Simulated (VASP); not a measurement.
Input of a VASP 6.6.1 run:

File INCAR:

```
PREC = Accurate
ENCUT = 500
EDIFF = 1E-6
ISMEAR = 0
SIGMA = 0.2
LREAL = F
LASPH = T
NELM = 120
ALGO = Normal
ISIF = 2
LWAVE = F
LCHARG = F
GGA = PE
NBANDS = 31
GGA_COMPAT = F
```

KPOINTS

```
regular mesh
0
Gamma
  4 4 2
```

The input POSCAR:

```
GeSe5
1.0
    5.7924522245      0.0000000033      0.0000000000
   -2.8962261151      5.0164107749      0.0000000000
    0.0000000000      0.0000000000      5.5276785344
Ge Se
1 5
Direct
    0.3333333333      0.6666666667      0.5000000000
    0.8538864071      0.1461135929      0.0000000000
    0.8538864071      0.7077728142      0.0000000000
    0.2922271858      0.1461135929      0.0000000000
    0.3333333333      0.6666666667      0.0000000000
    0.0000000000      0.0000000000      0.5000000000
```

Potentials or basis: VASP PAW PBE potentials, release 64 (Ge_d, Se).

Command:

```bash
$ cat potpaw_PBE.64/Ge_d/POTCAR potpaw_PBE.64/Se/POTCAR > POTCAR
$ mpirun -np 1 vasp_std > vasp.out
```

(1) Predict the largest force.

(2) Predict the pressure.

## Answers

(1) 0.036 eV/Å.

(2) 0.0 GPa.

Caveat: the k points lie up to 0.57 Å⁻¹ apart, too coarse for converged energies and pressures of a metal.

The PBE single point behind this (6 atoms in its input) took 47 s (wall time) on one MPI rank of Intel Xeon 8481C. The host was shared with other jobs.
